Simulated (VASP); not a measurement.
# MoS2 in VASP: single point with PBEsol+D3(BJ)

Aim: the single point of MoS2 with PBEsol+D3(BJ).

Everything below comes from runs of VASP 6.6.1. Logs are shortened: lines on timing, memory, paths and dates and some standing lists are left out, and cuts for length are marked.

## 1. The cell of the first run

The cell holds a slab with vacuum, 6 atoms: a = 3.154 Å, b = 3.154 Å, c = 23.770 Å, α = 90.00°, β = 90.00°, γ = 120.00°.

## 2. Single point, PBEsol+D3(BJ)

The input, INCAR:

```
SYSTEM = MoS2
ALGO = Normal
DIPOL = 0.5 0.5 0.400
EDIFF = 1E-6
ENCUT = 400
GGA = PS
GGA_COMPAT = .False.
IDIPOL = 3
ISIF = 2
ISMEAR = 0
IVDW = 12
LASPH = .True.
LCHARG = .False.
LDIPOL = .True.
LREAL = .False.
LWAVE = .False.
NBANDS = 35
NELM = 120
NELMDL = -8
PREC = Accurate
SIGMA = 0.05
```

The input, KPOINTS:

```
k-points
0
Gamma
  11 11 1
  0 0 0
```

The input, POSCAR:

```
MoS2
1.0
    3.1540370666      0.0000000000      0.0000000000
   -1.5770185333      2.7314762241      0.0000000000
    0.0000000000      0.0000000000     23.7698267392
Mo S
2 4
Direct
    0.0000000000      0.0000000000      0.2552587678
    0.0000000000      0.0000000000      0.5444873535
    0.3333333333      0.6666666667      0.3212018940
    0.3333333333      0.6666666667      0.1893156416
    0.3333333333      0.6666666667      0.6104304797
    0.3333333333      0.6666666667      0.4785442273
```

Potentials or basis: VASP PAW PBE potentials, release 64 (Mo_sv, S).

The run is started by

```bash
$ cat potpaw_PBE.64/Mo_sv/POTCAR potpaw_PBE.64/S/POTCAR > POTCAR
$ mpirun -np 1 vasp_std > vasp.out
```

OUTCAR:

```text
SYSTEM = MoS2
   EDIFF = 1E-6
   ENCUT = 400
   GGA = PS
   ISIF = 2
   ISMEAR = 0
   IVDW = 12
   LASPH = .True.
   LREAL = .False.
   NELM = 120
   NELMDL = -8
   PREC = Accurate
 IVDW          = 12

 ion  position               nearest neighbor table
   1  0.000  0.000  0.255-   3 2.40   4 2.40   3 2.40   4 2.40   3 2.40   4 2.40
   2  0.000  0.000  0.544-   5 2.40   6 2.40   5 2.40   6 2.40   5 2.40   6 2.40
   3  0.333  0.667  0.321-   1 2.40   1 2.40   1 2.40
   4  0.333  0.667  0.189-   1 2.40   1 2.40   1 2.40
   5  0.333  0.667  0.610-   2 2.40   2 2.40   2 2.40
   6  0.333  0.667  0.479-   2 2.40   2 2.40   2 2.40

  LATTYP: Found a hexagonal cell.
 ALAT       =     3.1540370666
 C/A-ratio  =     7.5363181336

  Lattice vectors:

 A1 = (   3.1540370666,   0.0000000000,   0.0000000000)
 A2 = (  -1.5770185333,   2.7314762241,   0.0000000000)
 A3 = (   0.0000000000,   0.0000000000,  23.7698267392)

Analysis of symmetry for initial positions (statically):
=====================================================================
 Subroutine PRICEL returns:
 Original cell was already a primitive cell.

 Routine SETGRP: Setting up the symmetry group for a
 hexagonal supercell.

 Subroutine GETGRP returns: Found 12 space group operations
 (whereof  6 operations were pure point group operations)
 out of a pool of 24 trial point group operations.

The static configuration has the point symmetry C_3v.
 The point group associated with its full space group is D_3h.

Analysis of symmetry for dynamics (positions and initial velocities):
=====================================================================
 Subroutine PRICEL returns:
 Original cell was already a primitive cell.

 Routine SETGRP: Setting up the symmetry group for a
 hexagonal supercell.

 Subroutine GETGRP returns: Found 12 space group operations
 (whereof  6 operations were pure point group operations)
 out of a pool of 24 trial point group operations.

The dynamic configuration has the point symmetry C_3v.
 The point group associated with its full space group is D_3h.

 Subroutine INISYM returns: Found 12 space group operations
 (whereof  6 operations are pure point group operations),
 and found     1 'primitive' translations

----------------------------------------------------------------------------------------

                                     Primitive cell

  volume of cell :     204.7813

  direct lattice vectors                    reciprocal lattice vectors
     3.154037067  0.000000000  0.000000000     0.317053978  0.183051200  0.000000000
    -1.577018533  2.731476224  0.000000000     0.000000000  0.366102400  0.000000000
     0.000000000  0.000000000 23.769826739     0.000000000  0.000000000  0.042070143

  length of vectors
     3.154037067  3.154037067 23.769826739     0.366102400  0.366102400  0.042070143

  position of ions in fractional coordinates (direct lattice)
     0.000000000  0.000000000  0.255258768
     0.000000000  0.000000000  0.544487354
     0.333333333  0.666666667  0.321201894
     0.333333333  0.666666667  0.189315642
     0.333333333  0.666666667  0.610430480
     0.333333333  0.666666667  0.478544227

  ion indices of the primitive-cell ions
   primitive index   ion index
                 1           1
                 2           2
                 3           3
                 4           4
                 5           5
                 6           6

----------------------------------------------------------------------------------------

 KPOINTS: k-points

Automatic generation of k-mesh.
 Grid dimensions read from file:
 generate k-points for:   11   11    1

 Generating k-lattice:

  Cartesian coordinates                     Fractional coordinates (reciprocal lattice)
     0.028823089  0.016641018  0.000000000     0.090909091  0.000000000  0.000000000
     0.000000000  0.033282036  0.000000000     0.000000000  0.090909091  0.000000000
     0.000000000  0.000000000  0.042070143     0.000000000  0.000000000  1.000000000

  Length of vectors
     0.033282036  0.033282036  0.042070143

  Shift w.r.t. Gamma in fractional coordinates (k-lattice)
     0.000000000  0.000000000  0.000000000

 Subroutine IBZKPT returns following result:
 ===========================================

 Found     16 irreducible k-points:

 Following reciprocal coordinates:
            Coordinates               Weight
  0.000000  0.000000  0.000000      1.000000
  0.090909  0.000000  0.000000      6.000000
  0.181818 -0.000000  0.000000      6.000000
  0.272727 -0.000000  0.000000      6.000000
  0.363636  0.000000  0.000000      6.000000
  0.454545  0.000000  0.000000      6.000000
[... 8 lines left out ...]
  0.272727  0.272727  0.000000      6.000000
  0.363636  0.272727  0.000000      6.000000
   k-points           NKPTS =     16   k-points in BZ     NKDIM =     16   number of bands    NBANDS=     35
   number of dos      NEDOS =    301   number of ions     NIONS =      6
   total plane-waves  NPLWV =  92160
   dimension x,y,z NGX =    24 NGY =   24 NGZ =  160
   dimension x,y,z NGXF=    48 NGYF=   48 NGZF=  320
   ions per type =               2   4
   NGX,Y,Z   is equivalent  to a cutoff of  12.65, 12.65, 11.19 a.u.
   NGXF,Y,Z  is equivalent  to a cutoff of  25.30, 25.30, 22.38 a.u.
 SYSTEM =  MoS2
   PREC   = accura    normal or accurate (medium, high low for compatibility)
   ISTART =      0    job   : 0-new  1-cont  2-samecut
   ICHARG =      2    charge: 1-file 2-atom 10-const
   ISPIN  =      1    spin polarized calculation?
   LNONCOLLINEAR =      F non collinear calculations
   LSORBIT =      F    spin-orbit coupling
   LASPH  =      T    aspherical Exc in radial PAW
   ENCUT  =  400.0 eV  29.40 Ry    5.42 a.u.   5.14  5.14 38.76*2*pi/ulx,y,z
   NELM   =    120;   NELMIN=  2; NELMDL= -8     # of ELM steps
   EDIFF  = 0.1E-05   stopping-criterion for ELM
   LREAL  =      F    real-space projection
   EDIFFG = 0.1E-04   stopping-criterion for IOM
   NSW    =      0    number of steps for IOM
   IBRION =     -1    ionic relax: 0-MD 1-quasi-New 2-CG
   NFREE  =      0    steps in history (QN), initial steepest desc. (CG)
   ISIF   =      2    stress and relaxation
   ISYM   =      2    0-nonsym 1-usesym 2-fastsym
   POTIM  = 0.5000    time-step for ionic-motion
   TEBEG  =    0.0;   TEEND  =   0.0 temperature during run
   PSTRESS=    0.0 pullay stress
   NELECT =      52.0000    total number of electrons
   NUPDOWN=      -1.0000    fix difference up-down
   EMIN   =  10.00;   EMAX   =-10.00  energy-range for DOS
   EFERMI =   0.00;   METHOD = LEGACY
   ISMEAR =     0;   SIGMA  =   0.05  broadening in eV -4-tet -1-fermi 0-gaus
   EFERMI_NEDOS =   21; number of points for ismear=-14 and -15
   IALGO  =     38    algorithm
   IMIX   =      4    mixing-type and parameters
     AMIX     =   0.40;   BMIX     =  1.00
     AMIX_MAG =   1.60;   BMIX_MAG =  1.00
  volume/ion in A,a.u.               =      34.13       230.32
  Fermi-wavevector in a.u.,A,eV,Ry     =   1.036683  1.959046 14.622332  1.074711
  Thomas-Fermi vector in A             =   2.171085
   LORBIT       =      0    0 simple, 1 ext, 2 COOP (PROOUT), +10 PAW based schemes
   GGA     = PS    functional components
   LHFCALC =     F    Hartree Fock is set to
   AEXX    =    0.0000 exact exchange contribution
   IVDW    =    12    specifies the selected vdW correction
   LEPSILON=     F    determine dielectric tensor
   LRPA    =     F    only Hartree local field effects (RPA)
 non-spin polarized calculation
 Gauss-broadening in eV      SIGMA  =   0.05
  energy-cutoff  :      400.00
  volume of cell :      204.78
 maximum number of plane-waves:      3743
 NGX is ok and might be reduce to    24
   NGX = 11   NGY = 11   NGZ = 77

 dipolmoment           0.000000      0.000000      0.000001 electrons x Angstroem

 number of electron      52.0000000 magnetization

 dipolmoment           0.000000      0.000000     -0.000000 electrons x Angstroem

 Free energy of the ion-electron system (eV)
  ---------------------------------------------------
  ext. energy  EPLUGINS =         0.00000000
  ---------------------------------------------------
  free energy    TOTEN  =       -46.83535995 eV

  energy without entropy =      -46.83535995  energy(sigma->0) =      -46.83535995

 E-fermi :   1.0780     XC(G=0):  -6.2081

 val. band max:        0.8537122200   @ k =   0.0000   0.0000   0.0000
 cond. band min:       2.5041815214   @ k =   0.1818   0.1818   0.0000
 fundamental gap:      1.6504693013
 Fermi energy:         1.0780326886

 k-point     1 :       0.0000    0.0000    0.0000
  band No.  band energies     occupation
      1     -60.0194      2.00000
      2     -60.0194      2.00000
      3     -34.2213      2.00000
      4     -34.2211      2.00000
      5     -33.9710      2.00000
      6     -33.9710      2.00000
[... 27 lines left out ...]
     34       3.8163      0.00000
     35       6.1796      0.00000

 k-point     2 :       0.0909    0.0000    0.0000
  band No.  band energies     occupation
      1     -60.0161      2.00000
      2     -60.0160      2.00000
      3     -34.2146      2.00000
      4     -34.2146      2.00000
      5     -34.0043      2.00000
      6     -34.0043      2.00000
[... 27 lines left out ...]
     34       3.7801      0.00000
     35       6.3729      0.00000

 k-point     3 :       0.1818   -0.0000    0.0000
  band No.  band energies     occupation
      1     -60.0070      2.00000
      2     -60.0070      2.00000
      3     -34.1970      2.00000
      4     -34.1969      2.00000
      5     -34.0939      2.00000
      6     -34.0938      2.00000
[... 27 lines left out ...]
     34       4.2528      0.00000
     35       6.8599      0.00000

 k-point     4 :       0.2727   -0.0000    0.0000
  band No.  band energies     occupation
      1     -59.9950      2.00000
      2     -59.9950      2.00000
      3     -34.2092      2.00000
      4     -34.2092      2.00000
      5     -34.1736      2.00000
      6     -34.1736      2.00000
[... 27 lines left out ...]
     34       4.7009      0.00000
     35       7.5691      0.00000

 k-point     5 :       0.3636    0.0000    0.0000
  band No.  band energies     occupation
      1     -59.9841      2.00000
      2     -59.9841      2.00000
      3     -34.3133      2.00000
      4     -34.3133      2.00000
      5     -34.1522      2.00000
      6     -34.1522      2.00000
[... 334 lines left out ...]
 k-point    14 :       0.3636    0.1818    0.0000
  band No.  band energies     occupation
      1     -59.9745      2.00000
      2     -59.9745      2.00000
      3     -34.3381      2.00000
      4     -34.3381      2.00000
      5     -34.1378      2.00000
      6     -34.1378      2.00000
[... 27 lines left out ...]
     34       5.3897      0.00000
     35       7.1534      0.00000

 k-point    15 :       0.2727    0.2727    0.0000
  band No.  band energies     occupation
      1     -59.9740      2.00000
      2     -59.9740      2.00000
      3     -34.3088      2.00000
      4     -34.3087      2.00000
      5     -34.1737      2.00000
      6     -34.1737      2.00000
[... 27 lines left out ...]
     34       5.6307      0.00000
     35       7.6996      0.00000

 k-point    16 :       0.3636    0.2727    0.0000
  band No.  band energies     occupation
      1     -59.9718      2.00000
      2     -59.9718      2.00000
      3     -34.3005      2.00000
      4     -34.3004      2.00000
      5     -34.2082      2.00000
      6     -34.2082      2.00000
[... 27 lines left out ...]
     34       5.7558      0.00000
     35       7.4298      0.00000

------------------------ aborting loop because EDIFF is reached ----------------------------------------

 vacuum level on the upper side and lower side of the slab       (xc-potential included)        -0.154        -0.154

 Edisp (eV)   -1.71047

 E8    (eV) :    -1.0950

  FORCE on cell =-STRESS in cart. coord.  units (eV):
  Direction    XX          YY          ZZ          XY          YZ          ZX
  --------------------------------------------------------------------------------------
  -------------------------------------------------------------------------------------
  Total      -3.25851    -3.25851    -2.80656     0.00000     0.00000     0.00000
  in kB     -25.49405   -25.49405   -21.95809     0.00000     0.00000     0.00000
  external pressure =      -24.32 kB  Pullay stress =        0.00 kB

 VOLUME and BASIS-vectors are now :
 -----------------------------------------------------------------------------
  energy-cutoff  :      400.00
  volume of cell :      204.78
      direct lattice vectors                 reciprocal lattice vectors
     3.154037067  0.000000000  0.000000000     0.317053978  0.183051200  0.000000000
    -1.577018533  2.731476224  0.000000000     0.000000000  0.366102400  0.000000000
     0.000000000  0.000000000 23.769826739     0.000000000  0.000000000  0.042070143

 POSITION                                       TOTAL-FORCE (eV/Angst)
 -----------------------------------------------------------------------------------
      0.00000      0.00000      6.06746        -0.000000     -0.000000      0.048201
      0.00000      0.00000     12.94237        -0.000000     -0.000000     -0.048201
     -0.00000      1.82098      7.63491        -0.000000      0.000000     -0.258248
     -0.00000      1.82098      4.50000         0.000000     -0.000000      0.318662
     -0.00000      1.82098     14.50983         0.000000     -0.000000     -0.318662
     -0.00000      1.82098     11.37491         0.000000      0.000000      0.258248
 -----------------------------------------------------------------------------------
    total drift:                                0.000000     -0.000000     -0.000025

  FREE ENERGIE OF THE ION-ELECTRON SYSTEM (eV)
  ---------------------------------------------------
  free  energy   TOTEN  =       -48.5458274366 eV

  energy  without entropy=      -48.5458274366  energy(sigma->0) =      -48.54582744

 vacuum level on the upper side and lower side of the slab         6.523         6.523
```

It took 3.8 min on 1 thread of Intel Xeon 8259CL, shared host; peak memory 0.31 GiB.

Results:

| Quantity | Value |
| --- | --- |
| Free energy | -48.5458 eV |
| Largest force | 0.319 eV/Å |
| Band gap on the k mesh | 1.65 eV (least direct gap 1.94 eV) |
| Dispersion energy per atom | -0.285 eV |

Forces in eV/Å, atoms in the order of the input:
```
Mo   0.000  0.000  0.048
Mo   0.000  0.000 -0.048
S    0.000  0.000 -0.258
S    0.000  0.000  0.319
S    0.000  0.000 -0.319
S    0.000  0.000  0.258
```

Caveat: the PAW data sets were made with another functional, which shifts forces and pressure a little.
